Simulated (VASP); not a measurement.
# TaV3N4 (Pm-3m) in VASP: single point with PBEsol+U

Aim: the single point of TaV3N4 with PBEsol+U.

Everything below comes from runs of VASP 6.6.1. Logs are shortened: lines on timing, memory, paths and dates and some standing lists are left out, and cuts for length are marked.

**1. The cell of the first run**

Symmetry: Pm-3m, No. 221, cubic system. Conventional cell: a = 4.220 Å, b = 4.220 Å, c = 4.220 Å, α = 90.00°, β = 90.00°, γ = 90.00°. Ta (site symmetry m-3m) has 6 N at 2.11 Å within 2.8 Å. Within 2.8 Å of V (site symmetry 4/mmm) lie 6 N at 2.11 Å. Within 2.8 Å of N (site symmetry 4/mmm) lie 2 Ta at 2.11 Å and 4 V at 2.11 Å. N (site symmetry m-3m) has 6 V at 2.11 Å within 2.8 Å.

**2. Single point, PBEsol+U, collinear spin, ferromagnetic start**

File INCAR:

```
SYSTEM = TaV3N4
PREC = Accurate
ENCUT = 600
EDIFF = 1E-6
ISMEAR = 0
SIGMA = 0.1
LREAL = .FALSE.
LASPH = .TRUE.
NELM = 200
ALGO = Normal
ISIF = 2
LWAVE = .FALSE.
LCHARG = .FALSE.
ISPIN = 2
MAGMOM = 0 1.5 1.5 1.5 0 0 0 0
LORBIT = 11
LMAXMIX = 4
LDAU = .TRUE.
LDAUTYPE = 2
LDAUL = -1 2 -1
LDAUU = 0 5 0
LDAUJ = 0 0 0
LDAUPRINT = 1
GGA = PS
NBANDS = 49
GGA_COMPAT = .FALSE.
```

File KPOINTS:

```
Automatic mesh
0
G
  6 6 6
  0 0 0
```

File POSCAR:

```
TaV3N4
1.0
    4.2201920000      0.0000000000      0.0000000000
    0.0000000000      4.2201920000      0.0000000000
    0.0000000000      0.0000000000      4.2201920000
Ta V N
1 3 4
Direct
    0.5000000000      0.5000000000      0.5000000000
    0.0000000000      0.0000000000      0.5000000000
    0.0000000000      0.5000000000      0.0000000000
    0.5000000000      0.0000000000      0.0000000000
    0.5000000000      0.5000000000      0.0000000000
    0.5000000000      0.0000000000      0.5000000000
    0.0000000000      0.5000000000      0.5000000000
    0.0000000000      0.0000000000      0.0000000000
```

Potentials or basis: VASP PAW PBE potentials, release 64 (Ta_pv, V_sv, N).

Started as:

```
cat potpaw_PBE.64/Ta_pv/POTCAR potpaw_PBE.64/V_sv/POTCAR potpaw_PBE.64/N/POTCAR > POTCAR
mpirun -np 1 vasp_std > vasp.out
```

OUTCAR:

```text
SYSTEM = TaV3N4
   PREC = Accurate
   ENCUT = 600
   EDIFF = 1E-6
   ISMEAR = 0
   LREAL = .FALSE.
   LASPH = .TRUE.
   NELM = 200
   ISIF = 2
   ISPIN = 2
   LORBIT = 11
   GGA = PS

 ion  position               nearest neighbor table
   1  0.500  0.500  0.500-   5 2.11   6 2.11   7 2.11   5 2.11   6 2.11   7 2.11   3 2.98   4 2.98
                             2 2.98   2 2.98   4 2.98   3 2.98   4 2.98   2 2.98   3 2.98   4 2.98
   2  0.000  0.000  0.500-   6 2.11   7 2.11   8 2.11   8 2.11   7 2.11   6 2.11   1 2.98   1 2.98
                             1 2.98   1 2.98
   3  0.000  0.500  0.000-   5 2.11   7 2.11   8 2.11   7 2.11   8 2.11   5 2.11   1 2.98   1 2.98
                             1 2.98   1 2.98
   4  0.500  0.000  0.000-   5 2.11   6 2.11   8 2.11   6 2.11   5 2.11   8 2.11   1 2.98   1 2.98
                             1 2.98   1 2.98
   5  0.500  0.500  0.000-   1 2.11   3 2.11   4 2.11   1 2.11   4 2.11   3 2.11
   6  0.500  0.000  0.500-   1 2.11   2 2.11   4 2.11   4 2.11   1 2.11   2 2.11
   7  0.000  0.500  0.500-   1 2.11   2 2.11   3 2.11   3 2.11   2 2.11   1 2.11
   8  0.000  0.000  0.000-   2 2.11   3 2.11   4 2.11   2 2.11   3 2.11   4 2.11

  LATTYP: Found a simple cubic cell.
 ALAT       =     4.2201920000

  Lattice vectors:

 A1 = (   4.2201920000,   0.0000000000,   0.0000000000)
 A2 = (   0.0000000000,   4.2201920000,   0.0000000000)
 A3 = (   0.0000000000,   0.0000000000,   4.2201920000)

Analysis of symmetry for initial positions (statically):
=====================================================================
 Subroutine PRICEL returns:
 Original cell was already a primitive cell.

 Routine SETGRP: Setting up the symmetry group for a
 simple cubic supercell.

 Subroutine GETGRP returns: Found 48 space group operations
 (whereof 48 operations were pure point group operations)
 out of a pool of 48 trial point group operations.

The static configuration has the point symmetry O_h .

Analysis of symmetry for dynamics (positions and initial velocities):
=====================================================================
 Subroutine PRICEL returns:
 Original cell was already a primitive cell.

 Routine SETGRP: Setting up the symmetry group for a
 simple cubic supercell.

 Subroutine GETGRP returns: Found 48 space group operations
 (whereof 48 operations were pure point group operations)
 out of a pool of 48 trial point group operations.

The dynamic configuration has the point symmetry O_h .

Analysis of structural, dynamic, and magnetic symmetry:
=====================================================================
 Subroutine PRICEL returns:
 Original cell was already a primitive cell.

 Routine SETGRP: Setting up the symmetry group for a
 simple cubic supercell.

 Subroutine GETGRP returns: Found 48 space group operations
 (whereof 48 operations were pure point group operations)
 out of a pool of 48 trial point group operations.

The overall configuration has the point symmetry O_h .

 Subroutine INISYM returns: Found 48 space group operations
 (whereof 48 operations are pure point group operations),
 and found     1 'primitive' translations

----------------------------------------------------------------------------------------

                                     Primitive cell

  volume of cell :      75.1617

  direct lattice vectors                    reciprocal lattice vectors
     4.220192000  0.000000000  0.000000000     0.236956044  0.000000000  0.000000000
     0.000000000  4.220192000  0.000000000     0.000000000  0.236956044  0.000000000
     0.000000000  0.000000000  4.220192000     0.000000000  0.000000000  0.236956044

  length of vectors
     4.220192000  4.220192000  4.220192000     0.236956044  0.236956044  0.236956044
[... 108 lines left out ...]
     AMIX_MAG =   1.60;   BMIX_MAG =  1.00
  volume/ion in A,a.u.               =       9.40        63.40
  Fermi-wavevector in a.u.,A,eV,Ry     =   1.598731  3.021163 34.775671  2.555940
  Thomas-Fermi vector in A             =   2.696134
   LORBIT       =     11    0 simple, 1 ext, 2 COOP (PROOUT), +10 PAW based schemes
 LDA+U is selected, type is set to LDAUTYPE =  2
   angular momentum for each species LDAUL =    -1    2   -1
   U (eV)           for each species LDAUU =   0.0  5.0  0.0
   J (eV)           for each species LDAUJ =   0.0  0.0  0.0
   GGA     = PS    functional components
   LHFCALC =     F    Hartree Fock is set to
   AEXX    =    0.0000 exact exchange contribution
   IVDW    =     0    specifies the selected vdW correction
   LEPSILON=     F    determine dielectric tensor
   LRPA    =     F    only Hartree local field effects (RPA)
 spin polarized calculation
 Gauss-broadening in eV      SIGMA  =   0.10
  energy-cutoff  :      600.00
  volume of cell :       75.16
 maximum number of plane-waves:      2522
 NGX is ok and might be reduce to    36

atom =   2  type =  2  l = 2

 onsite density matrix

spin component  1
[... 83 lines left out ...]
  o =  0.0535  v =  0.0000  0.0000  0.0000  0.0000  0.0000  1.0000  0.0000  0.0000  0.0000  0.0000      0.0000  0.0000  0.0000  0.0000  0.0000  0.0000  0.0000  0.0000  0.0000  0.0000
  o =  0.0535  v =  0.0000  0.0000  0.0000  0.0000  0.0000  0.0000 -0.0000  0.0000 -1.0000  0.0000      0.0000  0.0000  0.0000  0.0000  0.0000  0.0000  0.0000  0.0000  0.0000  0.0000
  o =  0.0803  v =  0.0000  0.0000  0.0000  0.0000  0.0000  0.0000  1.0000 -0.0000  0.0000 -0.0000      0.0000  0.0000  0.0000  0.0000  0.0000  0.0000  0.0000  0.0000  0.0000  0.0000
  o =  0.1685  v =  0.0000  0.0000  0.0000  0.0000  0.0000  0.0000 -0.0000 -0.8660  0.0000 -0.5000      0.0000  0.0000  0.0000  0.0000  0.0000  0.0000  0.0000  0.0000  0.0000  0.0000
  o =  0.1741  v =  0.0000  0.0000  0.0000  0.0000  0.0000  0.0000  0.0000 -0.5000  0.0000  0.8660      0.0000  0.0000  0.0000  0.0000  0.0000  0.0000  0.0000  0.0000  0.0000  0.0000
  o =  0.2161  v =  0.0000  0.0000 -0.5000 -0.0000  0.8660  0.0000  0.0000  0.0000  0.0000  0.0000      0.0000  0.0000  0.0000  0.0000  0.0000  0.0000  0.0000  0.0000  0.0000  0.0000
  o =  0.2178  v =  0.0000  0.0000  0.8660  0.0000  0.5000  0.0000  0.0000  0.0000  0.0000  0.0000      0.0000  0.0000  0.0000  0.0000  0.0000  0.0000  0.0000  0.0000  0.0000  0.0000
  o =  0.6750  v =  0.0000 -0.0000 -0.0000  1.0000  0.0000  0.0000  0.0000  0.0000  0.0000  0.0000      0.0000  0.0000  0.0000  0.0000  0.0000  0.0000  0.0000  0.0000  0.0000  0.0000
  o =  0.6750  v =  1.0000  0.0000  0.0000  0.0000  0.0000  0.0000  0.0000  0.0000  0.0000  0.0000      0.0000  0.0000  0.0000  0.0000  0.0000  0.0000  0.0000  0.0000  0.0000  0.0000
  o =  0.8263  v =  0.0000 -1.0000  0.0000 -0.0000 -0.0000  0.0000  0.0000  0.0000  0.0000  0.0000      0.0000  0.0000  0.0000  0.0000  0.0000  0.0000  0.0000  0.0000  0.0000  0.0000

 number of electron      70.0000008 magnetization       6.4998656

 Free energy of the ion-electron system (eV)
  ---------------------------------------------------
  ext. energy  EPLUGINS =         0.00000000
  ---------------------------------------------------
  free energy    TOTEN  =       -72.04090420 eV

  energy without entropy =      -72.01675339  energy(sigma->0) =      -72.02882880

 E-fermi :  10.3305     XC(G=0): -13.5380

 val. band max:       10.3299788626   @ k =   0.1667   0.0000   0.0000
 cond. band min:      10.3313058960   @ k =   0.3333   0.0000   0.0000
 fundamental gap:      0.0013270334
 Fermi energy:        10.3304970898

 spin component 1

 k-point     1 :       0.0000    0.0000    0.0000
  band No.  band energies     occupation
      1     -54.7055      1.00000
      2     -54.6502      1.00000
      3     -54.6502      1.00000
      4     -28.8402      1.00000
      5     -28.8401      1.00000
      6     -28.8401      1.00000
[... 989 lines left out ...]
     46      16.1659      0.00000
     47      16.1669      0.00000
 Fermi energy:        10.3304970898

 spin component 2

 k-point     1 :       0.0000    0.0000    0.0000
  band No.  band energies     occupation
      1     -52.6540      1.00000
      2     -52.5953      1.00000
      3     -52.5953      1.00000
      4     -26.8699      1.00000
      5     -26.8699      1.00000
      6     -26.8699      1.00000
[... 989 lines left out ...]
     46      16.5980      0.00000
     47      16.5980      0.00000
 [bands above 47 left out]

------------------------ aborting loop because EDIFF is reached ----------------------------------------

  FORCE on cell =-STRESS in cart. coord.  units (eV):
  Direction    XX          YY          ZZ          XY          YZ          ZX
  --------------------------------------------------------------------------------------
  -------------------------------------------------------------------------------------
  Total        9.1910588      9.1910588      9.1910588      0.0000000      0.0000000     -0.0000000
  in kB      195.9203273    195.9203273    195.9203273      0.0000000      0.0000000     -0.0000000
  external PRESSURE =     195.9203273 kB  Pullay stress =       0.0000000 kB

 VOLUME and BASIS-vectors are now :
 -----------------------------------------------------------------------------
  energy-cutoff  :      600.00
  volume of cell :       75.16
      direct lattice vectors                 reciprocal lattice vectors
     4.220192000  0.000000000  0.000000000     0.236956044  0.000000000  0.000000000
     0.000000000  4.220192000  0.000000000     0.000000000  0.236956044  0.000000000
     0.000000000  0.000000000  4.220192000     0.000000000  0.000000000  0.236956044

 POSITION                                       TOTAL-FORCE (eV/Angst)
 -----------------------------------------------------------------------------------
      2.11010      2.11010      2.11010         0.000000      0.000000      0.000000
      0.00000      0.00000      2.11010         0.000000      0.000000      0.000000
      0.00000      2.11010      0.00000         0.000000      0.000000      0.000000
      2.11010      0.00000      0.00000         0.000000      0.000000      0.000000
      2.11010      2.11010      0.00000         0.000000      0.000000      0.000000
      2.11010      0.00000      2.11010         0.000000      0.000000      0.000000
      0.00000      2.11010      2.11010         0.000000      0.000000      0.000000
      0.00000      0.00000      0.00000         0.000000      0.000000      0.000000
 -----------------------------------------------------------------------------------
    total drift:                                0.000000     -0.000000     -0.000000

  FREE ENERGIE OF THE ION-ELECTRON SYSTEM (eV)
  ---------------------------------------------------
  free  energy   TOTEN  =       -72.0409042028 eV

  energy  without entropy=      -72.0167533911  energy(sigma->0) =      -72.02882880

 total charge

# of ion       s       p       d       tot
------------------------------------------
    1        0.340   6.321   2.345   9.006
    2        2.228   6.255   3.108  11.592
    3        2.228   6.255   3.108  11.592
    4        2.228   6.255   3.108  11.592
    5        1.228   2.564   0.000   3.792
    6        1.228   2.564   0.000   3.792
    7        1.228   2.564   0.000   3.792
    8        1.230   2.514   0.000   3.743
--------------------------------------------------
tot         11.939  35.292  11.670  58.901

 magnetization (x)

# of ion       s       p       d       tot
------------------------------------------
    1        0.005  -0.008  -0.167  -0.169
    2        0.014   0.010   2.072   2.096
    3        0.014   0.010   2.072   2.096
    4        0.014   0.010   2.072   2.096
    5       -0.003   0.034   0.000   0.032
    6       -0.003   0.034   0.000   0.032
    7       -0.003   0.034   0.000   0.032
    8       -0.010  -0.115   0.000  -0.125
--------------------------------------------------
tot          0.028   0.011   6.048   6.088
```

Run time: 6.9 min. Hardware: 1 thread of Oxide Virtual Turin-like, shared host; peak memory 0.29 GiB.

What came out:

```
Free energy                                           : -72.0409 eV
Pressure                                              : 19.6 GPa
Net moment                                            : 6.50 μB per cell
Site moments                                          : Ta -0.17; V +2.10; N +0.03, -0.12 (each value once) μB
Valence electrons inside the program's atomic spheres : Ta 9.01; V 11.59; N 3.79, 3.74 (each value once)
```

Eigenvalues of the final occupation matrices:
```csv
site,spin,trace,eigenvalues
site 2 d,1,2.61,0.22 0.22 0.68 0.68 0.83
site 2 d,2,0.53,0.05 0.05 0.08 0.17 0.17
site 3 d,1,2.61,0.22 0.22 0.68 0.68 0.83
site 3 d,2,0.53,0.05 0.05 0.08 0.17 0.17
site 4 d,1,2.61,0.22 0.22 0.68 0.68 0.83
site 4 d,2,0.53,0.05 0.05 0.08 0.17 0.17
```

Caveat: the cell stands under pressure; the PAW data sets were made with another functional, which shifts forces and pressure a little; spin-orbit coupling is left out, which moves the levels of the heavy elements.
